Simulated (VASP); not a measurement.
The system is WC.

```
CELL_PARAMETERS angstrom
0.00000 2.19268 2.19268
2.19268 0.00000 2.19268
2.19268 2.19268 0.00000
ATOMIC_POSITIONS crystal
W 0.00000 0.00000 0.00000
C 0.50000 0.50000 0.50000
```

Base run:

- Program: VASP 6.6.1
- Functional: r2SCAN
- Dispersion: D3(BJ)
- Potentials or basis: VASP PAW PBE potentials, release 64 (W_sv, C_h)
- Cutoff: 1430 eV
- k mesh: 11 × 11 × 11
- Occupations: gaussian, width 0.1 eV
- Spin: no spin polarisation

Its results: band gap on the k mesh zero (bands 9 and 10 overlap by 3.21 eV); pressure -7.0 GPa.

The run is repeated on the same cell with these changes: occupations from gaussian, width 0.1 eV to gaussian, width 0.5 eV. What comes out?

Band gap on the k mesh zero (bands 9 and 10 overlap by 3.21 eV); pressure -6.3 GPa.

Caveats: the cell stands under tension; the PAW data sets were made with another functional, which shifts forces and pressure a little; spin-orbit coupling is left out, which moves the levels of the heavy elements; so wide a smearing shifts energies and pressures (at least some runs).

Cost: of two timed runs behind this (r2SCAN+D3(BJ) single point; inputs of 2 atoms), the shorter needed 4.9 min of wall time and the longer 8.8 min, on one MPI rank of AMD EPYC 7R43 (Zen 3) or Intel Xeon Platinum 8259CL (Skylake/Cascade Lake). The hosts were shared with other jobs, which can slow a run.
